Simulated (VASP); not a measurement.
# FeSi16 (a cell with a defect) in VASP: further runs, part 2 of 2

VASP 6.6.1. The steps go on from the part before.

### Step 3. Relaxation of the atoms, PBEsol, collinear spin, ferromagnetic start

Input file INCAR:

```
SYSTEM = FeSi16
ALGO = Normal ; EDIFF = 1E-7
EDIFFG = -0.03 ; ENCUT = 520
GGA = PS ; IBRION = 2
ISIF = 2 ; ISMEAR = 0
ISPIN = 2 ; KPAR = 2
LASPH = .True. ; LCHARG = .False.
LMAXMIX = 4 ; LORBIT = 11
LREAL = Auto ; LWAVE = .False.
MAGMOM = 0 0 0 0 0 0 0 0 0 0 0 0 0 0 0 0 2.5 ; NELM = 150
NSW = 80 ; PREC = Accurate
SIGMA = 0.02
```

Input file KPOINTS:

```
k-points
0
Gamma
  2 2 2
  0 0 0
```

Input file POSCAR:

```
FeSi16
1.0
    0.0000000000      5.4300000000      5.4300000000
    5.4300000000      0.0000000000      5.4300000000
    5.4300000000      5.4300000000      0.0000000000
Si Fe
16 1
Direct
    0.0000000000      0.0000000000      0.0000000000
    0.1250000000      0.1250000000      0.1250000000
    0.0000000000      0.0000000000      0.5000000000
    0.1250000000      0.1250000000      0.6250000000
    0.0000000000      0.5000000000      0.0000000000
    0.1250000000      0.6250000000      0.1250000000
    0.0000000000      0.5000000000      0.5000000000
    0.1250000000      0.6250000000      0.6250000000
    0.5000000000      0.0000000000      0.0000000000
    0.6250000000      0.1250000000      0.1250000000
    0.5000000000      0.0000000000      0.5000000000
    0.6250000000      0.1250000000      0.6250000000
    0.5000000000      0.5000000000      0.0000000000
    0.6250000000      0.6250000000      0.1250000000
    0.5000000000      0.5000000000      0.5000000000
    0.6250000000      0.6250000000      0.6250000000
    1.2541006300      0.2466251500      0.2479040200
```

Potentials or basis: VASP PAW PBE potentials, release 64 (Si, Fe).

Command:

```
$ cat potpaw_PBE.64/Si/POTCAR potpaw_PBE.64/Fe/POTCAR > POTCAR
$ mpirun -np 4 vasp_std > vasp.out
```

OUTCAR:

```text
SYSTEM = FeSi16
   EDIFF = 1E-7
   EDIFFG = -0.03
   ENCUT = 520
   GGA = PS
   IBRION = 2
   ISIF = 2
   ISMEAR = 0
   ISPIN = 2
   LASPH = .True.
   LORBIT = 11
   LREAL = Auto
   NELM = 150
   NSW = 80
   PREC = Accurate

 ion  position               nearest neighbor table
   1  0.000  0.000  0.000-   2 2.35   4 2.35   6 2.35  10 2.35
   2  0.125  0.125  0.125-  17 2.34   3 2.35   5 2.35   9 2.35   1 2.35
   3  0.000  0.000  0.500-   2 2.35   4 2.35   8 2.35  12 2.35  17 2.72
   4  0.125  0.125  0.625-   1 2.35   3 2.35   7 2.35  11 2.35  17 2.36
   5  0.000  0.500  0.000-   2 2.35   6 2.35   8 2.35  14 2.35  17 2.73
   6  0.125  0.625  0.125-   1 2.35   5 2.35   7 2.35  13 2.35  17 2.37
   7  0.000  0.500  0.500-   4 2.35   6 2.35   8 2.35  16 2.35  17 2.74
   8  0.125  0.625  0.625-   3 2.35   5 2.35   7 2.35  15 2.35
   9  0.500  0.000  0.000-   2 2.35  10 2.35  12 2.35  14 2.35  17 2.69
  10  0.625  0.125  0.125-  17 2.33   9 2.35  11 2.35  13 2.35   1 2.35
  11  0.500  0.000  0.500-   4 2.35  10 2.35  12 2.35  16 2.35  17 2.70
  12  0.625  0.125  0.625-   3 2.35   9 2.35  11 2.35  15 2.35
  13  0.500  0.500  0.000-   6 2.35  10 2.35  14 2.35  16 2.35  17 2.71
  14  0.625  0.625  0.125-   5 2.35   9 2.35  13 2.35  15 2.35
  15  0.500  0.500  0.500-   8 2.35  12 2.35  14 2.35  16 2.35
  16  0.625  0.625  0.625-   7 2.35  11 2.35  13 2.35  15 2.35
  17  0.254  0.247  0.248-  10 2.33   2 2.34   4 2.36   6 2.37   9 2.69  11 2.70  13 2.71   3 2.72
                             5 2.73   7 2.74

  LATTYP: Found a face centered cubic cell.
 ALAT       =    10.8600000000

  Lattice vectors:

 A1 = (   0.0000000000,   5.4300000000,   5.4300000000)
 A2 = (   5.4300000000,   0.0000000000,   5.4300000000)
 A3 = (   5.4300000000,   5.4300000000,   0.0000000000)

Analysis of symmetry for initial positions (statically):
=====================================================================
 Subroutine PRICEL returns:
 Original cell was already a primitive cell.

 Routine SETGRP: Setting up the symmetry group for a
 face centered cubic supercell.

[... 201 lines left out ...]
  --------------------------------------------------------------------------------------
  -------------------------------------------------------------------------------------
  Total       -0.2231414     -0.2253913     -0.2255446     -0.0167689      0.0766262     -0.0303111
  in kB       -1.1165066     -1.1277638     -1.1285312     -0.0839045      0.3834057     -0.1516641
  external PRESSURE =      -1.1242672 kB  Pullay stress =       0.0000000 kB
[... 134 lines left out ...]
  FREE ENERGIE OF THE ION-ELECTRON SYSTEM (eV)
  ---------------------------------------------------
  free  energy   TOTEN  =       -98.3210711090 eV

  energy  without entropy=      -98.3192226584  energy(sigma->0) =      -98.32014688

[... ionic steps 4 to 9 ...]

--------------------------------------- Ionic step       10  -------------------------------------------

 number of electron      72.0000007 magnetization       1.4759180

------------------------ aborting loop because EDIFF is reached ----------------------------------------
[... 97 lines left out ...]
--------------------------------------- Ionic step       12  -------------------------------------------

 number of electron      72.0000004 magnetization       1.4856320

 Free energy of the ion-electron system (eV)
  ---------------------------------------------------
  ext. energy  EPLUGINS =         0.00000000
  ---------------------------------------------------
  free energy    TOTEN  =       -98.32514936 eV

  energy without entropy =      -98.32470030  energy(sigma->0) =      -98.32492483

 E-fermi :   6.2270     XC(G=0):  -9.8273

 val. band max:        6.2000008889   @ k =   0.0000   0.0000   0.0000
 cond. band min:       6.2492863667   @ k =   0.0000   0.0000   0.0000
 fundamental gap:      0.0492854777
 Fermi energy:         6.2270014218

 spin component 1

 k-point     1 :       0.0000    0.0000    0.0000
  band No.  band energies     occupation
      1      -6.1062      1.00000
      2      -3.7339      1.00000
      3      -3.7222      1.00000
      4      -3.7181      1.00000
      5      -3.7015      1.00000
      6      -2.1022      1.00000
[... 381 lines left out ...]
     45       9.1330      0.00000
     46      10.1927      0.00000
 Fermi energy:         6.2270014218

 spin component 2

 k-point     1 :       0.0000    0.0000    0.0000
  band No.  band energies     occupation
      1      -6.0663      1.00000
      2      -3.6964      1.00000
      3      -3.6819      1.00000
      4      -3.6745      1.00000
      5      -3.6682      1.00000
      6      -2.0710      1.00000
[... 425 lines left out ...]
  FREE ENERGIE OF THE ION-ELECTRON SYSTEM (eV)
  ---------------------------------------------------
  free  energy   TOTEN  =       -98.3251493634 eV

  energy  without entropy=      -98.3247002982  energy(sigma->0) =      -98.32492483

 reached required accuracy - stopping structural energy minimisation

 total charge

# of ion       s       p       d       tot
------------------------------------------
    1        0.761   0.922   0.000   1.683
    2        0.736   0.955   0.000   1.691
    3        0.736   0.942   0.000   1.677
    4        0.737   0.956   0.000   1.693
    5        0.736   0.941   0.000   1.677
    6        0.737   0.956   0.000   1.693
[... 9 lines left out ...]
   16        0.745   0.936   0.000   1.681
   17        0.378   0.421   6.572   7.371
--------------------------------------------------
tot         12.224  15.520   6.572  34.316

 magnetization (x)

# of ion       s       p       d       tot
------------------------------------------
    1       -0.000  -0.003   0.000  -0.004
    2        0.002   0.032   0.000   0.034
    3        0.001   0.008   0.000   0.009
    4        0.000   0.030   0.000   0.030
    5        0.001   0.008   0.000   0.009
    6        0.000   0.030   0.000   0.030
[... 9 lines left out ...]
   16        0.000   0.005   0.000   0.005
   17        0.005   0.006   0.932   0.943
--------------------------------------------------
tot          0.013   0.190   0.932   1.136
```

OSZICAR:

```text
N       E                     dE             d eps       ncg     rms          rms(c)
DAV:   1     0.285573510302E+03    0.28557E+03   -0.27105E+04  1472   0.131E+03
DAV:   2    -0.629426169249E+02   -0.34852E+03   -0.33348E+03  1518   0.231E+02
[... 115 lines left out ...]
DAV:   2    -0.983251602007E+02   -0.14152E-03   -0.11081E-03  2040   0.181E-01    0.620E-02
DAV:   3    -0.983252140087E+02   -0.53808E-04   -0.64525E-04  2064   0.194E-01    0.898E-02
DAV:   4    -0.983251522343E+02    0.61774E-04   -0.35640E-04  2096   0.146E-01    0.222E-02
DAV:   5    -0.983251494318E+02    0.28026E-05   -0.20831E-05  1996   0.217E-02    0.614E-03
DAV:   6    -0.983251493952E+02    0.36615E-07   -0.18612E-06  2000   0.640E-03    0.265E-03
DAV:   7    -0.983251493634E+02    0.31747E-07   -0.17352E-07  1066   0.197E-03
  12 F= -.98325149E+02 E0= -.98324925E+02  d E =-.326389E-03  mag=     1.4856
```

Run time: 10 min. Hardware: 4 MPI ranks of Intel Xeon 6975P-C (Granite Rapids), shared host; peak memory 0.47 GiB.

What came out:

```yaml
Free_energy: -98.3251 eV
Energy_gained_by_relaxing: 1.8 meV/atom
Ionic_steps: 12
Pressure_after_relaxing: -0.3 GPa
Largest_force_after_relaxing: 0.028 eV/Å
Net_moment: 1.49 μB per cell
Site_moments: Si -0.00, +0.03, +0.01, +0.00 (each value once); Fe +0.94 μB
Valence_electrons_inside_the_program's_atomic_spheres: Si 1.68, 1.69, 1.71 (each value once); Fe 7.37
```

Forces in eV/Å, atoms in the order of the input:
```
Si   0.002 -0.010 -0.001
Si  -0.004 -0.012 -0.012
Si  -0.004  0.008  0.006
Si   0.007 -0.002 -0.003
Si  -0.002  0.012  0.003
Si   0.013 -0.009  0.005
Si  -0.007  0.004  0.003
Si   0.007 -0.008 -0.010
Si   0.004  0.006  0.000
Si  -0.003  0.005  0.007
Si  -0.001 -0.002 -0.004
Si   0.002  0.003  0.005
Si   0.000  0.002 -0.010
Si  -0.006  0.000  0.006
Si   0.020 -0.010 -0.004
Si   0.000  0.010  0.006
Fe  -0.028  0.003  0.003
```

Stress tensor (GPa, compression positive):
```
-0.32  0.00  0.01
 0.00 -0.30 -0.28
 0.01 -0.28 -0.29
```

The path:
```
step  energy change (eV)  largest force (eV/Å)  pressure (GPa)
   1              0.0000                0.4722           -0.11
   2             -0.0268                0.0798           -0.29
   3             -0.0273                0.0893           -0.32
   4             -0.0287                0.0506           -0.30
   5             -0.0289                0.0512           -0.29
   6             -0.0295                0.0402           -0.29
   7             -0.0297                0.0571           -0.29
   8             -0.0302                0.0378           -0.30
   9             -0.0303                0.0507           -0.31
  10             -0.0307                0.0463           -0.31
  11             -0.0311                0.0379           -0.30
  12             -0.0314                0.0280           -0.30
```

Final structure:
```xyz
17
Lattice="0.0000 5.4300 5.4300 5.4300 0.0000 5.4300 5.4300 5.4300 0.0000" Properties=species:S:1:pos:R:3 pbc="T T T"
Si   10.8258    5.4367    5.4306
Si    1.3482    1.3332    1.3347
Si    2.7098    2.7089    0.0066
Si    4.0854    4.0719    1.3580
Si    2.7087    0.0029    2.7086
Si    4.0805    1.3607    4.0691
Si    5.4443    8.1451    8.1439
Si    6.7816    4.0907    4.0929
Si    0.0265    2.7158    2.7164
Si    1.3435    4.0994    4.1005
Si    2.7079    5.4209    2.7219
Si    4.0869    6.7837    4.0742
Si    2.7068    2.7225    5.4243
Si    4.0901    4.0752    6.7829
Si    5.4177    5.4325    5.4299
Si    6.7841    6.7676    6.7698
Fe    2.6974    2.7179    2.7147
```

Caveat: the k points lie up to 0.50 Å⁻¹ apart; the PAW data sets were made with another functional, which shifts forces and pressure a little.
